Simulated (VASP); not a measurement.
# Lu (P6_3/mmc) in VASP: further runs

Aim: see how the results for Lu move with the level of theory and the settings. Levels: PBE, r2SCAN. Tasks: electric field gradients.

Program: VASP 6.6.1. These are calculated values, not measurements. Logs are shortened: lines on timing, memory, paths and dates and some standing lists are left out, and cuts for length are marked.

### 1 The cell of the first run

It takes space group P6_3/mmc (No. 194, hexagonal). The conventional cell has a = 3.510 Å, b = 3.510 Å, c = 5.567 Å, α = 90.00°, β = 90.00°, γ = 120.00°. Within 4.5 Å of Lu (site symmetry -6m2) lie 12 Lu at 3.44 to 3.51 Å.

### 2 Electric field gradients, PBE

File INCAR:

```
PREC = Accurate
ENCUT = 520
EDIFF = 1E-8
ISMEAR = -1
SIGMA = 0.05
LREAL = False
LASPH = True
NELM = 60
ALGO = Normal
ISIF = 2
LWAVE = False
LCHARG = False
GGA = PE
LEFG = True
NBANDS = 32
```

File KPOINTS:

```
Automatic mesh
0
Gamma
  11 11 6
```

File POSCAR:

```
Lu
1.0
    3.5098988894      0.0000000000      0.0000000000
   -1.7549494447      3.0396616030      0.0000000000
    0.0000000000      0.0000000000      5.5666000000
Lu
2
Direct
    0.3333333333      0.6666666667      0.2500000000
    0.6666666667      0.3333333333      0.7500000000
```

Potentials or basis: VASP PAW PBE potentials, release 64 (Lu).

Started as:

```bash
cat potpaw_PBE.64/Lu/POTCAR > POTCAR
mpirun -np 1 vasp_std > vasp.out
```

OUTCAR:

```text
PREC = Accurate
   ENCUT = 520
   EDIFF = 1E-8
   ISMEAR = -1
   LREAL = False
   LASPH = True
   NELM = 60
   ISIF = 2
   GGA = PE

 ion  position               nearest neighbor table
   1  0.333  0.667  0.250-   2 3.44   2 3.44   2 3.44   2 3.44   2 3.44   2 3.44
   2  0.667  0.333  0.750-   1 3.44   1 3.44   1 3.44   1 3.44   1 3.44   1 3.44

  LATTYP: Found a hexagonal cell.
 ALAT       =     3.5098988894
 C/A-ratio  =     1.5859716121

  Lattice vectors:

 A1 = (   3.5098988894,   0.0000000000,   0.0000000000)
 A2 = (  -1.7549494447,   3.0396616030,   0.0000000000)
 A3 = (   0.0000000000,   0.0000000000,   5.5666000000)

Analysis of symmetry for initial positions (statically):
=====================================================================
 Subroutine PRICEL returns:
 Original cell was already a primitive cell.

 Routine SETGRP: Setting up the symmetry group for a
 hexagonal supercell.

 Subroutine GETGRP returns: Found 24 space group operations
 (whereof 12 operations were pure point group operations)
 out of a pool of 24 trial point group operations.

The static configuration has the point symmetry D_3d.
 The point group associated with its full space group is D_6h.

Analysis of symmetry for dynamics (positions and initial velocities):
=====================================================================
 Subroutine PRICEL returns:
 Original cell was already a primitive cell.

 Routine SETGRP: Setting up the symmetry group for a
 hexagonal supercell.

 Subroutine GETGRP returns: Found 24 space group operations
 (whereof 12 operations were pure point group operations)
 out of a pool of 24 trial point group operations.

The dynamic configuration has the point symmetry D_3d.
 The point group associated with its full space group is D_6h.

 Subroutine INISYM returns: Found 24 space group operations
 (whereof 12 operations are pure point group operations),
 and found     1 'primitive' translations

----------------------------------------------------------------------------------------

                                     Primitive cell

  volume of cell :      59.3895

  direct lattice vectors                    reciprocal lattice vectors
     3.509898889  0.000000000  0.000000000     0.284908492  0.164491995  0.000000000
    -1.754949445  3.039661603  0.000000000     0.000000000  0.328983989  0.000000000
     0.000000000  0.000000000  5.566600000     0.000000000  0.000000000  0.179642870

  length of vectors
     3.509898889  3.509898889  5.566600000     0.328983989  0.328983989  0.179642870

  position of ions in fractional coordinates (direct lattice)
     0.333333333  0.666666667  0.250000000
     0.666666667  0.333333333  0.750000000

  ion indices of the primitive-cell ions
   primitive index   ion index
                 1           1
                 2           2

----------------------------------------------------------------------------------------

 KPOINTS: Automatic mesh

Automatic generation of k-mesh.
 Grid dimensions read from file:
 generate k-points for:   11   11    6

 Generating k-lattice:

  Cartesian coordinates                     Fractional coordinates (reciprocal lattice)
     0.025900772  0.014953818  0.000000000     0.090909091  0.000000000  0.000000000
     0.000000000  0.029907635  0.000000000     0.000000000  0.090909091  0.000000000
     0.000000000  0.000000000  0.029940478     0.000000000  0.000000000  0.166666667

  Length of vectors
     0.029907635  0.029907635  0.029940478

  Shift w.r.t. Gamma in fractional coordinates (k-lattice)
     0.000000000  0.000000000  0.000000000

 Subroutine IBZKPT returns following result:
 ===========================================

 Found     64 irreducible k-points:

 Following reciprocal coordinates:
            Coordinates               Weight
  0.000000  0.000000  0.000000      1.000000
  0.090909  0.000000  0.000000      6.000000
  0.181818 -0.000000  0.000000      6.000000
  0.272727  0.000000  0.000000      6.000000
  0.363636 -0.000000  0.000000      6.000000
  0.454545 -0.000000  0.000000      6.000000
[... 16 lines left out ...]
  0.090909  0.090909  0.166667     12.000000
  0.181818  0.090909  0.166667     24.000000
 [... further k-points ...]
   k-points           NKPTS =     64   k-points in BZ     NKDIM =     64   number of bands    NBANDS=     32
   number of dos      NEDOS =    301   number of ions     NIONS =      2
   total plane-waves  NPLWV =  32928
   dimension x,y,z NGX =    28 NGY =   28 NGZ =   42
   dimension x,y,z NGXF=    56 NGYF=   56 NGZF=   84
   ions per type =               2
   NGX,Y,Z   is equivalent  to a cutoff of  13.26, 13.26, 12.54 a.u.
   NGXF,Y,Z  is equivalent  to a cutoff of  26.52, 26.52, 25.09 a.u.
 SYSTEM =  unknown system
   PREC   = accura    normal or accurate (medium, high low for compatibility)
   ISTART =      0    job   : 0-new  1-cont  2-samecut
   ICHARG =      2    charge: 1-file 2-atom 10-const
   ISPIN  =      1    spin polarized calculation?
   LNONCOLLINEAR =      F non collinear calculations
   LSORBIT =      F    spin-orbit coupling
   LASPH  =      T    aspherical Exc in radial PAW
   ENCUT  =  520.0 eV  38.22 Ry    6.18 a.u.   6.53  6.53 10.35*2*pi/ulx,y,z
   NELM   =     60;   NELMIN=  2; NELMDL= -5     # of ELM steps
   EDIFF  = 0.1E-07   stopping-criterion for ELM
   LREAL  =      F    real-space projection
   EDIFFG = 0.1E-06   stopping-criterion for IOM
   NSW    =      0    number of steps for IOM
   IBRION =     -1    ionic relax: 0-MD 1-quasi-New 2-CG
   NFREE  =      0    steps in history (QN), initial steepest desc. (CG)
   ISIF   =      2    stress and relaxation
   ISYM   =      2    0-nonsym 1-usesym 2-fastsym
   POTIM  = 0.5000    time-step for ionic-motion
   TEBEG  =    0.0;   TEEND  =   0.0 temperature during run
   PSTRESS=    0.0 pullay stress
   NELECT =      50.0000    total number of electrons
   NUPDOWN=      -1.0000    fix difference up-down
   EMIN   =  10.00;   EMAX   =-10.00  energy-range for DOS
   EFERMI =   0.00;   METHOD = LEGACY
   ISMEAR =    -1;   SIGMA  =   0.05  broadening in eV -4-tet -1-fermi 0-gaus
   EFERMI_NEDOS =   21; number of points for ismear=-14 and -15
   IALGO  =     38    algorithm
   IMIX   =      4    mixing-type and parameters
     AMIX     =   0.40;   BMIX     =  1.00
     AMIX_MAG =   1.60;   BMIX_MAG =  1.00
  volume/ion in A,a.u.               =      29.69       200.39
  Fermi-wavevector in a.u.,A,eV,Ry     =   1.545829  2.921194 32.512323  2.389588
  Thomas-Fermi vector in A             =   2.651152
   LORBIT       =      0    0 simple, 1 ext, 2 COOP (PROOUT), +10 PAW based schemes
   GGA     = PE    functional components
   LHFCALC =     F    Hartree Fock is set to
   AEXX    =    0.0000 exact exchange contribution
   IVDW    =     0    specifies the selected vdW correction
   LEPSILON=     F    determine dielectric tensor
   LRPA    =     F    only Hartree local field effects (RPA)
 non-spin polarized calculation
  energy-cutoff  :      520.00
  volume of cell :       59.39
 maximum number of plane-waves:      1640
 NGX is ok and might be reduce to    28

 number of electron      49.9999999 magnetization

 Free energy of the ion-electron system (eV)
  ---------------------------------------------------
  ext. energy  EPLUGINS =         0.00000000
  ---------------------------------------------------
  free energy    TOTEN  =        -9.05245428 eV

  energy without entropy =       -9.02447788  energy(sigma->0) =       -9.03846608

 E-fermi :   2.1515     XC(G=0): -10.5720

 val. band max:        2.1327447602   @ k =   0.3636  -0.0000   0.0000
 cond. band min:       2.1569094059   @ k =   0.2727   0.0000   0.3333
 fundamental gap:      0.0241646457
 Fermi energy:         2.1514505330

 k-point     1 :       0.0000    0.0000    0.0000
  band No.  band energies     occupation
      1     -54.0876      2.00000
      2     -54.0570      2.00000
      3     -24.9994      2.00000
      4     -24.6027      2.00000
      5     -24.6027      2.00000
      6     -24.5292      2.00000
[... 24 lines left out ...]
     31       5.6410      0.00000
     32       5.6410      0.00000
[... 774 lines left out ...]
      2     -54.0549      2.00000
      3     -24.9095      2.00000
      4     -24.7297      2.00000
      5     -24.7092      2.00000
      6     -24.6421      2.00000
[... 24 lines left out ...]
     31       5.9340      0.00000
     32       6.4307      0.00000

 [... further k-points ...]

------------------------ aborting loop because EDIFF is reached ----------------------------------------

  FORCE on cell =-STRESS in cart. coord.  units (eV):
  Direction    XX          YY          ZZ          XY          YZ          ZX
  --------------------------------------------------------------------------------------
  -------------------------------------------------------------------------------------
  Total       -0.1500151     -0.1500151     -0.5808085      0.0000000     -0.0000000      0.0000000
  in kB       -4.0470242     -4.0470242    -15.6687248      0.0000000     -0.0000000      0.0000000
  external PRESSURE =      -7.9209244 kB  Pullay stress =       0.0000000 kB

 VOLUME and BASIS-vectors are now :
 -----------------------------------------------------------------------------
  energy-cutoff  :      520.00
  volume of cell :       59.39
      direct lattice vectors                 reciprocal lattice vectors
     3.509898889  0.000000000  0.000000000     0.284908492  0.164491995  0.000000000
    -1.754949445  3.039661603  0.000000000     0.000000000  0.328983989  0.000000000
     0.000000000  0.000000000  5.566600000     0.000000000  0.000000000  0.179642870

 POSITION                                       TOTAL-FORCE (eV/Angst)
 -----------------------------------------------------------------------------------
     -0.00000      2.02644      1.39165         0.000000      0.000000      0.000000
      1.75495      1.01322      4.17495        -0.000000     -0.000000      0.000000
 -----------------------------------------------------------------------------------
    total drift:                               -0.000000      0.000000     -0.000000

  FREE ENERGIE OF THE ION-ELECTRON SYSTEM (eV)
  ---------------------------------------------------
  free  energy   TOTEN  =        -9.0524542846 eV

  energy  without entropy=       -9.0244778844  energy(sigma->0) =       -9.03846608

 Electric field gradients (V/A^2)
---------------------------------------------------------------------
 ion       V_xx      V_yy      V_zz      V_xy      V_xz      V_yz
---------------------------------------------------------------------
   1     -28.882   -28.882    57.764    -0.000     0.000    -0.000
   2     -28.882   -28.882    57.764    -0.000    -0.000     0.000
---------------------------------------------------------------------

 Electric field gradients after diagonalization (V/A^2)
 (convention: |V_zz| > |V_xx| > |V_yy|)
----------------------------------------------------------------------
 ion       V_xx      V_yy      V_zz     asymmetry (V_yy - V_xx)/ V_zz
----------------------------------------------------------------------
   1     -28.882   -28.882    57.764       0.000
   2     -28.882   -28.882    57.764       0.000
----------------------------------------------------------------------

           NMR quadrupolar parameters

 Cq : quadrupolar parameter    Cq=e*Q*V_zz/h
 eta: asymmetry parameters     (V_yy - V_xx)/ V_zz
 Q  : nuclear electric quadrupole moment in mb (millibarn)
----------------------------------------------------------------------
 ion       Cq(MHz)       eta       Q (mb)
----------------------------------------------------------------------
   1       0.140       0.000       1.000
   2       0.140       0.000       1.000
----------------------------------------------------------------------
```

Run time: 2.9 min. Hardware: 1 thread of Intel Xeon 8481C, shared host; peak memory 0.25 GiB.

Results:

```yaml
Free_energy: -9.0525 eV
Pressure: -0.8 GPa
Band_gap_on_the_k_mesh: zero (bands 25 and 26 overlap by 1.74 eV)
Largest_electric_field_gradient_by_atom: Lu +57.8 V/Å²
```

Stress tensor (GPa, compression positive):
```
-0.40  0.00  0.00
 0.00 -0.40  0.00
 0.00  0.00 -1.57
```

Levels at points of the mesh, in eV from the Fermi level:
```csv
k point,band 23,band 24,band 25,band 26,band 27,band 28
"(0.00, 0.00, 0.00)",-4.90,-2.41,0.50,2.20,2.20,2.47
"(0.00, 0.00, 0.50)",-4.37,-4.37,1.14,1.14,2.13,2.13
```

Electric field gradients, principal values (V/Å²):
| atom | least | middle | greatest (by size) |
| --- | --- | --- | --- |
| 1 Lu | -28.882 | -28.882 | 57.764 |
| 2 Lu | -28.882 | -28.882 | 57.764 |

Caveat: without QUAD_EFG the Cq values of the log hold for a quadrupole moment of 1 mb, not for the nuclei; spin-orbit coupling is left out, which moves the levels of the heavy elements.

(Continued in part 2 of 2.)

The gap in the log of VASP goes by the Fermi energy; the results here count the filled bands.